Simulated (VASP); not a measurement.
# ZnGeP2 (I-42d) in VASP: relaxation of cell and atoms with PBEsol

Aim: the relaxation of cell and atoms of ZnGeP2 with PBEsol.

All numbers are computed with VASP 6.6.1; they aren't measurements. Logs are shortened: lines on timing, memory, paths and dates and some standing lists are left out, and cuts for length are marked.

### Step 1. The cell of the first run

The structure is tetragonal, space group I-42d (No. 122). The conventional cell has a = 5.500 Å, b = 5.500 Å, c = 10.842 Å, α = 90.00°, β = 90.00°, γ = 90.00°. Zn (site symmetry -4) has 4 P at 2.38 Å within 3.1 Å. Within 3.1 Å of Ge (site symmetry -4) lie 4 P at 2.36 Å. P (site symmetry 2) has 2 Ge at 2.36 Å and 2 Zn at 2.38 Å within 3.1 Å.

### Step 2. Relaxation of cell and atoms, PBEsol

Contents of INCAR:

```
SYSTEM = ZnGeP2
ALGO = Normal
EDIFF = 1E-7
EDIFFG = -0.005
ENCUT = 500
GGA = PS
GGA_COMPAT = .FALSE.
IBRION = 2
ISIF = 3
ISMEAR = -1
LASPH = .TRUE.
LCHARG = .FALSE.
LREAL = .FALSE.
LWAVE = .FALSE.
NELM = 120
NELMIN = 4
NSW = 80
PREC = Accurate
SIGMA = 0.02
```

Contents of KPOINTS:

```
k-points
0
G
  6 6 6
  0 0 0
```

Contents of POSCAR:

```
ZnGeP2
1.0
   -2.7500549964      2.7500549964      5.4211467070
    2.7500549964     -2.7500549964      5.4211467070
    2.7500549964      2.7500549964     -5.4211467070
Zn Ge P
2 2 4
Direct
    0.0000000000      0.0000000000      0.0000000000
    0.7500000000      0.2500000000      0.5000000000
    0.5000000000      0.5000000000      0.0000000000
    0.2500000000      0.7500000000      0.5000000000
    0.3750000000      0.3783565562      0.5033565562
    0.6216434438      0.1250000000      0.9966434438
    0.8750000000      0.8716434438      0.4966434438
    0.1283565562      0.6250000000      0.0033565562
```

Potentials or basis: VASP PAW PBE potentials, release 64 (Zn, Ge_d, P).

Launch:

```
cat potpaw_PBE.64/Zn/POTCAR potpaw_PBE.64/Ge_d/POTCAR potpaw_PBE.64/P/POTCAR > POTCAR
mpirun -np 1 vasp_std > vasp.out
```

OUTCAR:

```text
SYSTEM = ZnGeP2
   EDIFF = 1E-7
   EDIFFG = -0.005
   ENCUT = 500
   GGA = PS
   IBRION = 2
   ISIF = 3
   ISMEAR = -1
   LASPH = .TRUE.
   LREAL = .FALSE.
   NELM = 120
   NELMIN = 4
   NSW = 80
   PREC = Accurate

 ion  position               nearest neighbor table
   1  0.000  0.000  0.000-   5 2.38   6 2.38   7 2.38   8 2.38
   2  0.750  0.250  0.500-   8 2.38   7 2.38   6 2.38   5 2.38
   3  0.500  0.500  0.000-   5 2.36   6 2.36   7 2.36   8 2.36
   4  0.250  0.750  0.500-   5 2.36   6 2.36   7 2.36   8 2.36
   5  0.375  0.378  0.503-   3 2.36   4 2.36   1 2.38   2 2.38
   6  0.622  0.125  0.997-   3 2.36   4 2.36   2 2.38   1 2.38
   7  0.875  0.872  0.497-   3 2.36   4 2.36   1 2.38   2 2.38
   8  0.128  0.625  0.003-   3 2.36   4 2.36   2 2.38   1 2.38

  LATTYP: Found a body centered tetragonal cell.
 ALAT       =     5.5001099928
 C/A-ratio  =     1.9712866521

  Lattice vectors:

 A1 = (  -2.7500549964,   2.7500549964,   5.4211467070)
 A2 = (   2.7500549964,  -2.7500549964,   5.4211467070)
 A3 = (   2.7500549964,   2.7500549964,  -5.4211467070)

Analysis of symmetry for initial positions (statically):
=====================================================================
 Subroutine PRICEL returns:
 Original cell was already a primitive cell.

 Routine SETGRP: Setting up the symmetry group for a
 body centered tetragonal supercell.

 Subroutine GETGRP returns: Found  8 space group operations
 (whereof  4 operations were pure point group operations)
 out of a pool of 16 trial point group operations.

The static configuration has the point symmetry S_4 .
 The point group associated with its full space group is D_2d.

Analysis of symmetry for dynamics (positions and initial velocities):
=====================================================================
 Subroutine PRICEL returns:
 Original cell was already a primitive cell.

 Routine SETGRP: Setting up the symmetry group for a
 body centered tetragonal supercell.

 Subroutine GETGRP returns: Found  8 space group operations
 (whereof  4 operations were pure point group operations)
 out of a pool of 16 trial point group operations.

The dynamic configuration has the point symmetry S_4 .
 The point group associated with its full space group is D_2d.

 Subroutine INISYM returns: Found  8 space group operations
 (whereof  4 operations are pure point group operations),
 and found     1 'primitive' translations

----------------------------------------------------------------------------------------

                                     Primitive cell

  volume of cell :     163.9962

  direct lattice vectors                    reciprocal lattice vectors
    -2.750054996  2.750054996  5.421146707     0.000000000  0.181814546  0.092231409
     2.750054996 -2.750054996  5.421146707     0.181814546  0.000000000  0.092231409
     2.750054996  2.750054996 -5.421146707     0.181814546  0.181814546  0.000000000

  length of vectors
     6.671914012  6.671914012  6.671914012     0.203870454  0.203870454  0.257124596

  position of ions in fractional coordinates (direct lattice)
     0.000000000  0.000000000  0.000000000
     0.750000000  0.250000000  0.500000000
     0.500000000  0.500000000  0.000000000
     0.250000000  0.750000000  0.500000000
     0.375000000  0.378356556  0.503356556
     0.621643444  0.125000000  0.996643444
     0.875000000  0.871643444  0.496643444
     0.128356556  0.625000000  0.003356556

  ion indices of the primitive-cell ions
   primitive index   ion index
                 1           1
                 2           2
                 3           3
                 4           4
                 5           5
                 6           6
                 7           7
                 8           8

----------------------------------------------------------------------------------------

 KPOINTS: k-points

Automatic generation of k-mesh.
 Grid dimensions read from file:
 generate k-points for:    6    6    6

 Generating k-lattice:

  Cartesian coordinates                     Fractional coordinates (reciprocal lattice)
     0.000000000  0.030302424  0.015371902     0.166666667 -0.000000000  0.000000000
     0.030302424  0.000000000  0.015371902    -0.000000000  0.166666667  0.000000000
     0.030302424  0.030302424  0.000000000     0.000000000  0.000000000  0.166666667

  Length of vectors
     0.033978409  0.033978409  0.042854099

  Shift w.r.t. Gamma in fractional coordinates (k-lattice)
     0.000000000  0.000000000  0.000000000

 Subroutine IBZKPT returns following result:
 ===========================================

 Found     30 irreducible k-points:

 Following reciprocal coordinates:
            Coordinates               Weight
  0.000000  0.000000  0.000000      1.000000
  0.166667  0.000000  0.000000      8.000000
  0.333333  0.000000 -0.000000      8.000000
  0.500000  0.000000 -0.000000      4.000000
  0.166667  0.166667  0.000000      8.000000
  0.333333  0.166667  0.000000     16.000000
[... 16 lines left out ...]
 -0.333333 -0.333333  0.166667      8.000000
 -0.166667 -0.333333  0.166667      8.000000
 [... further k-points ...]
   k-points           NKPTS =     30   k-points in BZ     NKDIM =     30   number of bands    NBANDS=     43
   number of dos      NEDOS =    301   number of ions     NIONS =      8
   total plane-waves  NPLWV = 125000
   dimension x,y,z NGX =    50 NGY =   50 NGZ =   50
   dimension x,y,z NGXF=   100 NGYF=  100 NGZF=  100
   ions per type =               2   2   4
   NGX,Y,Z   is equivalent  to a cutoff of  12.46, 12.46, 12.46 a.u.
   NGXF,Y,Z  is equivalent  to a cutoff of  24.92, 24.92, 24.92 a.u.
 SYSTEM =  ZnGeP2
   PREC   = accura    normal or accurate (medium, high low for compatibility)
   ISTART =      0    job   : 0-new  1-cont  2-samecut
   ICHARG =      2    charge: 1-file 2-atom 10-const
   ISPIN  =      1    spin polarized calculation?
   LNONCOLLINEAR =      F non collinear calculations
   LSORBIT =      F    spin-orbit coupling
   LASPH  =      T    aspherical Exc in radial PAW
   ENCUT  =  500.0 eV  36.75 Ry    6.06 a.u.  12.16 12.16 12.16*2*pi/ulx,y,z
   NELM   =    120;   NELMIN=  4; NELMDL= -5     # of ELM steps
   EDIFF  = 0.1E-06   stopping-criterion for ELM
   LREAL  =      F    real-space projection
   EDIFFG = -.5E-02   stopping-criterion for IOM
   NSW    =     80    number of steps for IOM
   IBRION =      2    ionic relax: 0-MD 1-quasi-New 2-CG
   NFREE  =      1    steps in history (QN), initial steepest desc. (CG)
   ISIF   =      3    stress and relaxation
   ISYM   =      2    0-nonsym 1-usesym 2-fastsym
   POTIM  = 0.5000    time-step for ionic-motion
   TEBEG  =    0.0;   TEEND  =   0.0 temperature during run
   PSTRESS=    0.0 pullay stress
   NELECT =      72.0000    total number of electrons
   NUPDOWN=      -1.0000    fix difference up-down
   EMIN   =  10.00;   EMAX   =-10.00  energy-range for DOS
   EFERMI =   0.00;   METHOD = LEGACY
   ISMEAR =    -1;   SIGMA  =   0.02  broadening in eV -4-tet -1-fermi 0-gaus
   EFERMI_NEDOS =   21; number of points for ismear=-14 and -15
   IALGO  =     38    algorithm
   IMIX   =      4    mixing-type and parameters
     AMIX     =   0.40;   BMIX     =  1.00
     AMIX_MAG =   1.60;   BMIX_MAG =  1.00
  volume/ion in A,a.u.               =      20.50       138.34
  Fermi-wavevector in a.u.,A,eV,Ry     =   1.244250  2.351292 21.063973  1.548158
  Thomas-Fermi vector in A             =   2.378525
   LORBIT       =      0    0 simple, 1 ext, 2 COOP (PROOUT), +10 PAW based schemes
   GGA     = PS    functional components
   LHFCALC =     F    Hartree Fock is set to
   AEXX    =    0.0000 exact exchange contribution
   IVDW    =     0    specifies the selected vdW correction
   LEPSILON=     F    determine dielectric tensor
   LRPA    =     F    only Hartree local field effects (RPA)
 conjugate gradient relaxation of ions
 non-spin polarized calculation
  energy-cutoff  :      500.00
  volume of cell :      164.00
 maximum number of plane-waves:      4184
 NGX is ok and might be reduce to    50

--------------------------------------- Ionic step        1  -------------------------------------------

 number of electron      72.0000031 magnetization

 Free energy of the ion-electron system (eV)
  ---------------------------------------------------
  ext. energy  EPLUGINS =         0.00000000
  ---------------------------------------------------
  free energy    TOTEN  =       -37.69772014 eV

  energy without entropy =      -37.69772014  energy(sigma->0) =      -37.69772014

 E-fermi :   4.4425     XC(G=0):  -9.9206

 val. band max:        4.0091955883   @ k =   0.0000   0.0000   0.0000
 cond. band min:       5.0884543573   @ k =   0.5000   0.5000  -0.0000
 fundamental gap:      1.0792587690
 Fermi energy:         4.4424517738

 k-point     1 :       0.0000    0.0000    0.0000
  band No.  band energies     occupation
      1     -20.7553      2.00000
      2     -20.7538      2.00000
      3     -20.7538      2.00000
      4     -20.7499      2.00000
      5     -20.7443      2.00000
      6     -20.7443      2.00000
[... 1243 lines left out ...]
 POSITION                                       TOTAL-FORCE (eV/Angst)
 -----------------------------------------------------------------------------------
      0.00000      0.00000      0.00000        -0.000000      0.000000     -0.000000
      0.00000      2.71414      2.67595        -0.000000      0.000000     -0.000000
      0.00000      0.00000      5.35190        -0.000000      0.000000      0.000000
      2.71414      0.00000      2.67595        -0.000000      0.000000     -0.000000
      1.37173      1.35707      1.33798        -0.033055      0.000000      0.000000
      1.35707      4.05656     -1.33798        -0.000000      0.033055      0.000000
      1.34241      1.35707      6.68988         0.033055      0.000000      0.000000
      1.35707     -1.34241      4.01393        -0.000000     -0.033055      0.000000
 -----------------------------------------------------------------------------------
    total drift:                               -0.000006     -0.000006     -0.000009

  FREE ENERGIE OF THE ION-ELECTRON SYSTEM (eV)
  ---------------------------------------------------
  free  energy   TOTEN  =       -37.7591285711 eV

  energy  without entropy=      -37.7591285711  energy(sigma->0) =      -37.75912857

--------------------------------------- Ionic step        5  -------------------------------------------

 number of electron      71.9999976 magnetization

 Free energy of the ion-electron system (eV)
  ---------------------------------------------------
  ext. energy  EPLUGINS =         0.00000000
  ---------------------------------------------------
  free energy    TOTEN  =       -37.75933046 eV

  energy without entropy =      -37.75933046  energy(sigma->0) =      -37.75933046

 E-fermi :   4.8760     XC(G=0): -10.0990

 val. band max:        4.4038620186   @ k =   0.0000   0.0000   0.0000
 cond. band min:       5.5360248942   @ k =   0.5000   0.5000   0.5000
 fundamental gap:      1.1321628757
 Fermi energy:         4.8760206048

 k-point     1 :       0.0000    0.0000    0.0000
  band No.  band energies     occupation
      1     -20.4105      2.00000
      2     -20.4093      2.00000
      3     -20.4093      2.00000
      4     -20.4042      2.00000
      5     -20.3982      2.00000
      6     -20.3982      2.00000
[... 1117 lines left out ...]
 POSITION                                       TOTAL-FORCE (eV/Angst)
 -----------------------------------------------------------------------------------
     -0.00000      0.00000      0.00000         0.000000     -0.000000     -0.000000
      0.00000      2.71394      2.67583         0.000000     -0.000000      0.000000
      0.00000      0.00000      5.35165         0.000000      0.000000     -0.000000
      2.71394      0.00000      2.67583         0.000000      0.000000      0.000000
      1.36898      1.35697      1.33791        -0.002394      0.000000      0.000000
      1.35697      4.05890     -1.33791         0.000000      0.002394      0.000000
      1.34496      1.35697      6.68956         0.002394      0.000000      0.000000
      1.35697     -1.34496      4.01374         0.000000     -0.002394      0.000000
 -----------------------------------------------------------------------------------
    total drift:                               -0.000007     -0.000007     -0.000009

  FREE ENERGIE OF THE ION-ELECTRON SYSTEM (eV)
  ---------------------------------------------------
  free  energy   TOTEN  =       -37.7593304629 eV

  energy  without entropy=      -37.7593304629  energy(sigma->0) =      -37.75933046

 reached required accuracy - stopping structural energy minimisation
```

Run time: 36 min. Hardware: 1 thread of Oxide Virtual Turin-like, shared host; peak memory 0.44 GiB.

What came out:

```
Free energy                           : -37.7593 eV
Relaxed volume                        : 19.71 Å³/atom
Relaxed cell                          : a = 6.586 Å, b = 6.586 Å, c = 6.586 Å, α = 131.33°, β = 131.33°, γ = 71.29°
Space group after relaxing (to 0.1 Å) : I-42d (No. 122)
Energy gained by relaxing             : 7.7 meV/atom
Ionic steps                           : 5
Pressure after relaxing               : 0.0 GPa
Band gap on the k mesh                : 1.13 eV (least direct gap 1.25 eV)
```

Forces on the atoms (eV/Å):
```
Zn   0.000  0.000  0.000
Zn   0.000  0.000  0.000
Ge   0.000  0.000  0.000
Ge   0.000  0.000  0.000
P   -0.002  0.000  0.000
P    0.000  0.002  0.000
P    0.002  0.000  0.000
P    0.000 -0.002  0.000
```

The path:
```tsv
step	energy change (eV)	largest force (eV/Å)	pressure (GPa)	volume (Å³)
1	0.0000	0.0122	-3.00	164.00
2	-0.0483	0.0979	1.51	155.04
3	-0.0608	0.0697	0.00	157.74
4	-0.0614	0.0331	0.00	157.70
5	-0.0616	0.0024	0.00	157.67
```

Final structure:
```
Zn Ge P
1.0
    -2.71394    2.71394    5.35165
     2.71394   -2.71394    5.35165
     2.71394    2.71394   -5.35165
Zn Ge P
2 2 4
Direct
  0.00000 0.00000 0.00000
  0.75000 0.25000 0.50000
  0.50000 0.50000 0.00000
  0.25000 0.75000 0.50000
  0.37500 0.37721 0.50221
  0.62279 0.12500 0.99779
  0.87500 0.87279 0.49779
  0.12721 0.62500 0.00221
```

Caveat: the PAW data sets were made with another functional, which shifts forces and pressure a little. A k mesh can miss the band edges.
